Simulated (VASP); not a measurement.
# Al12H in VASP: single point with LDA

Aim: the single point of Al12H with LDA.

All numbers are computed with VASP 6.6.1; they aren't measurements. Logs are shortened: lines on timing, memory, paths and dates and some standing lists are left out, and cuts for length are marked.

### Step 1. The cell of the first run

The cell holds a slab with vacuum, 13 atoms: a = 5.634 Å, b = 5.634 Å, c = 20.032 Å, α = 90.00°, β = 90.00°, γ = 120.00°.

### Step 2. Single point, LDA

File INCAR:

```
SYSTEM = Al12H
PREC = Accurate
ENCUT = 400
EDIFF = 1E-6
ISMEAR = 0
SIGMA = 0.1
LREAL = .FALSE.
LASPH = .TRUE.
NELM = 120
ALGO = Normal
ISIF = 2
LWAVE = .FALSE.
LCHARG = .FALSE.
LDIPOL = .TRUE.
IDIPOL = 3
DIPOL = 0.5 0.5 0.328
NBANDS = 30
GGA_COMPAT = .FALSE.
NELMDL = -8
```

File KPOINTS:

```
Automatic mesh
0
G
  6 6 1
  0 0 0
```

File POSCAR:

```
Al12H
1.0
    5.6336864728      0.0000000000      0.0000000000
   -2.8168432364      4.8789156024      0.0000000000
    0.0000000000      0.0000000000     20.0321727773
Al H
12 1
Direct
    0.3333333333      0.1666666667      0.1996787889
    0.3333333333      0.6666666667      0.1996787889
    0.8333333333      0.1666666667      0.1996787889
    0.8333333333      0.6666666667      0.1996787889
    0.1666666667      0.3333333333      0.3128097090
    0.1666666667      0.8333333333      0.3128097090
    0.6666666667      0.3333333333      0.3128097090
    0.6666666667      0.8333333333      0.3128097090
    0.0000000000      0.0000000000      0.4259234818
    0.0000000000      0.5000000000      0.4259234818
    0.5000000000      0.0000000000      0.4259234818
    0.5000000000      0.5000000000      0.4259234818
    0.0000000000      0.0833333333      0.5040566668
```

Potentials or basis: VASP PAW LDA potentials, release 64 (Al, H).

On the command line:

```bash
> cat potpaw_LDA.64/Al/POTCAR potpaw_LDA.64/H/POTCAR > POTCAR
> mpirun -np 1 vasp_std > vasp.out
```

OUTCAR:

```text
SYSTEM = Al12H
   PREC = Accurate
   ENCUT = 400
   EDIFF = 1E-6
   ISMEAR = 0
   LREAL = .FALSE.
   LASPH = .TRUE.
   NELM = 120
   ISIF = 2
   NELMDL = -8

 ion  position               nearest neighbor table
   1  0.333  0.167  0.200-   5 2.79   6 2.79   7 2.79   4 2.82   2 2.82   2 2.82   4 2.82   3 2.82
                             3 2.82
   2  0.333  0.667  0.200-   6 2.79   5 2.79   8 2.79   3 2.82   1 2.82   1 2.82   3 2.82   4 2.82
                             4 2.82
   3  0.833  0.167  0.200-   7 2.79   8 2.79   5 2.79   4 2.82   2 2.82   4 2.82   2 2.82   1 2.82
                             1 2.82
   4  0.833  0.667  0.200-   8 2.79   7 2.79   6 2.79   3 2.82   1 2.82   3 2.82   1 2.82   2 2.82
                             2 2.82
   5  0.167  0.333  0.313-   9 2.79  12 2.79  10 2.79   1 2.79   2 2.79   3 2.79   8 2.82   6 2.82
                             6 2.82   8 2.82   7 2.82   7 2.82
   6  0.167  0.833  0.313-  10 2.79  11 2.79   9 2.79   2 2.79   1 2.79   4 2.79   7 2.82   5 2.82
                             5 2.82   7 2.82   8 2.82   8 2.82
   7  0.667  0.333  0.313-  11 2.79  10 2.79  12 2.79   3 2.79   4 2.79   1 2.79   8 2.82   6 2.82
                             8 2.82   6 2.82   5 2.82   5 2.82
   8  0.667  0.833  0.313-  12 2.79   9 2.79  11 2.79   4 2.79   3 2.79   2 2.79   7 2.82   5 2.82
                             7 2.82   5 2.82   6 2.82   6 2.82
   9  0.000  0.000  0.426-  13 1.63   5 2.79   8 2.79   6 2.79  12 2.82  10 2.82  10 2.82  12 2.82
                            11 2.82  11 2.82
  10  0.000  0.500  0.426-   6 2.79   7 2.79   5 2.79   9 2.82  11 2.82   9 2.82  11 2.82  12 2.82
                            12 2.82
  11  0.500  0.000  0.426-   7 2.79   6 2.79   8 2.79  10 2.82  12 2.82  12 2.82  10 2.82   9 2.82
                             9 2.82
  12  0.500  0.500  0.426-   8 2.79   5 2.79   7 2.79   9 2.82  11 2.82  11 2.82   9 2.82  10 2.82
                            10 2.82
  13  0.000  0.083  0.504-   9 1.63

  LATTYP: Found a hexagonal cell.
 ALAT       =     5.6336864728
 C/A-ratio  =     3.5557840987

  Lattice vectors:

 A1 = (   5.6336864728,   0.0000000000,   0.0000000000)
 A2 = (  -2.8168432364,   4.8789156024,   0.0000000000)
 A3 = (   0.0000000000,   0.0000000000,  20.0321727773)

Analysis of symmetry for initial positions (statically):
=====================================================================
 Subroutine PRICEL returns:
 Original cell was already a primitive cell.

 Routine SETGRP: Setting up the symmetry group for a
 hexagonal supercell.

 Subroutine GETGRP returns: Found  1 space group operations
 (whereof  1 operations were pure point group operations)
 out of a pool of 24 trial point group operations.

The static configuration has the point symmetry C_1 .

Analysis of symmetry for dynamics (positions and initial velocities):
=====================================================================
 Subroutine PRICEL returns:
 Original cell was already a primitive cell.

 Routine SETGRP: Setting up the symmetry group for a
 hexagonal supercell.

 Subroutine GETGRP returns: Found  1 space group operations
 (whereof  1 operations were pure point group operations)
 out of a pool of 24 trial point group operations.

The dynamic configuration has the point symmetry C_1 .

 Subroutine INISYM returns: Found  1 space group operations
 (whereof  1 operations are pure point group operations),
 and found     1 'primitive' translations

----------------------------------------------------------------------------------------

                                     Primitive cell

  volume of cell :     550.6099

  direct lattice vectors                    reciprocal lattice vectors
     5.633686473  0.000000000  0.000000000     0.177503666  0.102481789  0.000000000
    -2.816843236  4.878915602  0.000000000     0.000000000  0.204963578  0.000000000
     0.000000000  0.000000000 20.032172777     0.000000000  0.000000000  0.049919697

  length of vectors
     5.633686473  5.633686473 20.032172777     0.204963578  0.204963578  0.049919697

  position of ions in fractional coordinates (direct lattice)
     0.333333333  0.166666667  0.199678789
     0.333333333  0.666666667  0.199678789
     0.833333333  0.166666667  0.199678789
     0.833333333  0.666666667  0.199678789
     0.166666667  0.333333333  0.312809709
     0.166666667  0.833333333  0.312809709
     0.666666667  0.333333333  0.312809709
     0.666666667  0.833333333  0.312809709
     0.000000000  0.000000000  0.425923482
     0.000000000  0.500000000  0.425923482
     0.500000000  0.000000000  0.425923482
     0.500000000  0.500000000  0.425923482
     0.000000000  0.083333333  0.504056667

  ion indices of the primitive-cell ions
   primitive index   ion index
                 1           1
                 2           2
                 3           3
                 4           4
                 5           5
                 6           6
                 7           7
                 8           8
                 9           9
                10          10
                11          11
                12          12
                13          13

----------------------------------------------------------------------------------------

 KPOINTS: Automatic mesh

Automatic generation of k-mesh.
 Grid dimensions read from file:
 generate k-points for:    6    6    1

 Generating k-lattice:

  Cartesian coordinates                     Fractional coordinates (reciprocal lattice)
     0.029583944  0.017080298  0.000000000     0.166666667  0.000000000  0.000000000
     0.000000000  0.034160596  0.000000000     0.000000000  0.166666667  0.000000000
     0.000000000  0.000000000  0.049919697     0.000000000  0.000000000  1.000000000

  Length of vectors
     0.034160596  0.034160596  0.049919697

  Shift w.r.t. Gamma in fractional coordinates (k-lattice)
     0.000000000  0.000000000  0.000000000

 Subroutine IBZKPT returns following result:
 ===========================================

 Found     20 irreducible k-points:

 Following reciprocal coordinates:
            Coordinates               Weight
  0.000000  0.000000  0.000000      1.000000
  0.166667  0.000000  0.000000      2.000000
  0.000000  0.166667  0.000000      2.000000
 -0.166667  0.166667  0.000000      2.000000
  0.333333  0.000000  0.000000      2.000000
  0.000000  0.333333  0.000000      2.000000
[... 12 lines left out ...]
  0.500000 -0.166667  0.000000      2.000000
  0.333333  0.333333  0.000000      2.000000
   k-points           NKPTS =     20   k-points in BZ     NKDIM =     20   number of bands    NBANDS=     30
   number of dos      NEDOS =    301   number of ions     NIONS =     13
   total plane-waves  NPLWV = 224000
   dimension x,y,z NGX =    40 NGY =   40 NGZ =  140
   dimension x,y,z NGXF=    80 NGYF=   80 NGZF=  280
   ions per type =              12   1
   NGX,Y,Z   is equivalent  to a cutoff of  11.80, 11.80, 11.62 a.u.
   NGXF,Y,Z  is equivalent  to a cutoff of  23.61, 23.61, 23.24 a.u.
 SYSTEM =  Al12H
   PREC   = accura    normal or accurate (medium, high low for compatibility)
   ISTART =      0    job   : 0-new  1-cont  2-samecut
   ICHARG =      2    charge: 1-file 2-atom 10-const
   ISPIN  =      1    spin polarized calculation?
   LNONCOLLINEAR =      F non collinear calculations
   LSORBIT =      F    spin-orbit coupling
   LASPH  =      T    aspherical Exc in radial PAW
   ENCUT  =  400.0 eV  29.40 Ry    5.42 a.u.   9.19  9.19 32.67*2*pi/ulx,y,z
   NELM   =    120;   NELMIN=  2; NELMDL= -8     # of ELM steps
   EDIFF  = 0.1E-05   stopping-criterion for ELM
   LREAL  =      F    real-space projection
   EDIFFG = 0.1E-04   stopping-criterion for IOM
   NSW    =      0    number of steps for IOM
   IBRION =     -1    ionic relax: 0-MD 1-quasi-New 2-CG
   NFREE  =      0    steps in history (QN), initial steepest desc. (CG)
   ISIF   =      2    stress and relaxation
   ISYM   =      2    0-nonsym 1-usesym 2-fastsym
   POTIM  = 0.5000    time-step for ionic-motion
   TEBEG  =    0.0;   TEEND  =   0.0 temperature during run
   PSTRESS=    0.0 pullay stress
   NELECT =      37.0000    total number of electrons
   NUPDOWN=      -1.0000    fix difference up-down
   EMIN   =  10.00;   EMAX   =-10.00  energy-range for DOS
   EFERMI =   0.00;   METHOD = LEGACY
   ISMEAR =     0;   SIGMA  =   0.10  broadening in eV -4-tet -1-fermi 0-gaus
   EFERMI_NEDOS =   21; number of points for ismear=-14 and -15
   IALGO  =     38    algorithm
   IMIX   =      4    mixing-type and parameters
     AMIX     =   0.40;   BMIX     =  1.00
     AMIX_MAG =   1.60;   BMIX_MAG =  1.00
  volume/ion in A,a.u.               =      42.35       285.82
  Fermi-wavevector in a.u.,A,eV,Ry     =   0.665570  1.257746  6.027164  0.442984
  Thomas-Fermi vector in A             =   1.739606
   LORBIT       =      0    0 simple, 1 ext, 2 COOP (PROOUT), +10 PAW based schemes
   GGA     = CA    functional components
   LHFCALC =     F    Hartree Fock is set to
   AEXX    =    0.0000 exact exchange contribution
   IVDW    =     0    specifies the selected vdW correction
   LEPSILON=     F    determine dielectric tensor
   LRPA    =     F    only Hartree local field effects (RPA)
 non-spin polarized calculation
 Gauss-broadening in eV      SIGMA  =   0.10
  energy-cutoff  :      400.00
  volume of cell :      550.61
 maximum number of plane-waves:     10058
 NGX is ok and might be reduce to    40

 dipolmoment           0.000000      0.000000     -0.164969 electrons x Angstroem

 number of electron      37.0000000 magnetization

 dipolmoment           0.000000      0.000000      0.065304 electrons x Angstroem

 Free energy of the ion-electron system (eV)
  ---------------------------------------------------
  ext. energy  EPLUGINS =         0.00000000
  ---------------------------------------------------
  free energy    TOTEN  =       -50.04381132 eV

  energy without entropy =      -50.02632128  energy(sigma->0) =      -50.03506630

 E-fermi :   0.1022     XC(G=0):  -4.6008

 val. band max:        0.1010732802   @ k =   0.5000   0.0000   0.0000
 cond. band min:       0.1560505457   @ k =   0.1667   0.1667   0.0000
 fundamental gap:      0.0549772655
 Fermi energy:         0.1021691816

 k-point     1 :       0.0000    0.0000    0.0000
  band No.  band energies     occupation
      1     -10.7853      2.00000
      2      -9.0519      2.00000
      3      -6.4120      2.00000
      4      -4.8758      2.00000
      5      -4.7732      2.00000
      6      -4.7612      2.00000
[... 22 lines left out ...]
     29       2.7749      0.00000
     30       3.0241      0.00000

 k-point     2 :       0.1667    0.0000    0.0000
  band No.  band energies     occupation
      1     -10.6138      2.00000
      2      -8.8827      2.00000
      3      -6.5720      2.00000
      4      -6.2488      2.00000
      5      -5.5821      2.00000
      6      -5.5613      2.00000
[... 22 lines left out ...]
     29       3.7630      0.00000
     30       3.9346      0.00000

 k-point     3 :       0.0000    0.1667    0.0000
  band No.  band energies     occupation
      1     -10.6138      2.00000
      2      -8.8827      2.00000
      3      -6.5716      2.00000
      4      -6.2494      2.00000
      5      -5.5815      2.00000
      6      -5.5619      2.00000
[... 550 lines left out ...]
     29       3.3456      0.00000
     30       3.7521      0.00000

 k-point    20 :       0.3333    0.3333    0.0000
  band No.  band energies     occupation
      1      -8.7879      2.00000
      2      -8.7200      2.00000
      3      -8.7184      2.00000
      4      -7.1622      2.00000
      5      -6.9736      2.00000
      6      -6.9668      2.00000
[... 22 lines left out ...]
     29       3.4660      0.00000
     30       3.4877      0.00000

------------------------ aborting loop because EDIFF is reached ----------------------------------------

 vacuum level on the upper side and lower side of the slab       (xc-potential included)         0.178        -0.237

  FORCE on cell =-STRESS in cart. coord.  units (eV):
  Direction    XX          YY          ZZ          XY          YZ          ZX
  --------------------------------------------------------------------------------------
  -------------------------------------------------------------------------------------
  Total       -2.2264986     -2.4663231      1.0923138     -0.0047716     -0.1535201      0.0422302
  in kB       -6.4787164     -7.1765631      3.1784397     -0.0138846     -0.4467164      0.1228824
  external PRESSURE =      -3.4922799 kB  Pullay stress =       0.0000000 kB

 VOLUME and BASIS-vectors are now :
 -----------------------------------------------------------------------------
  energy-cutoff  :      400.00
  volume of cell :      550.61
      direct lattice vectors                 reciprocal lattice vectors
     5.633686473  0.000000000  0.000000000     0.177503666  0.102481789  0.000000000
    -2.816843236  4.878915602  0.000000000     0.000000000  0.204963578  0.000000000
     0.000000000  0.000000000 20.032172777     0.000000000  0.000000000  0.049919697

 POSITION                                       TOTAL-FORCE (eV/Angst)
 -----------------------------------------------------------------------------------
      1.40842      0.81315      4.00000         0.068731      0.015654     -0.107872
     -0.00000      3.25261      4.00000        -0.010070      0.038582     -0.060490
      4.22526      0.81315      4.00000        -0.068356      0.010454     -0.071941
      2.81684      3.25261      4.00000        -0.003484     -0.055044     -0.119711
      0.00000      1.62631      6.26626        -0.005160      0.151012      0.185845
     -1.40842      4.06576      6.26626         0.171559     -0.100249      0.014696
      2.81684      1.62631      6.26626        -0.017869      0.059410     -0.080296
      1.40842      4.06576      6.26626        -0.138967     -0.083103      0.093045
      0.00000      0.00000      8.53217         0.106863     -0.137314      0.463205
     -1.40842      2.43946      8.53217        -0.109289      0.098872     -0.089675
      2.81684      0.00000      8.53217        -0.112008      0.016677     -0.131814
      1.40842      2.43946      8.53217         0.115747      0.015578     -0.103008
     -0.23474      0.40658     10.09735         0.002304     -0.030529      0.008016
 -----------------------------------------------------------------------------------
    total drift:                               -0.000035      0.000099      0.000061

  FREE ENERGIE OF THE ION-ELECTRON SYSTEM (eV)
  ---------------------------------------------------
  free  energy   TOTEN  =       -50.0438113243 eV

  energy  without entropy=      -50.0263212793  energy(sigma->0) =      -50.03506630

 vacuum level on the upper side and lower side of the slab         4.602         4.169
```

Wall time 8 min (1 thread of Intel Xeon (Emerald Rapids), shared host); peak memory 0.47 GiB.

What came out:

```
Free energy            : -50.0438 eV
Largest force          : 0.495 eV/Å
Band gap on the k mesh : zero (an odd number of electrons rules out a gap without spin polarisation)
```

Forces in eV/Å, atoms in the order of the input:
```
Al   0.069  0.016 -0.108
Al  -0.010  0.039 -0.060
Al  -0.068  0.010 -0.072
Al  -0.003 -0.055 -0.120
Al  -0.005  0.151  0.186
Al   0.172 -0.100  0.015
Al  -0.018  0.059 -0.080
Al  -0.139 -0.083  0.093
Al   0.107 -0.137  0.463
Al  -0.109  0.099 -0.090
Al  -0.112  0.017 -0.132
Al   0.116  0.016 -0.103
H    0.002 -0.031  0.008
```

The gap in the log of VASP goes by the Fermi energy; the results here count the filled bands.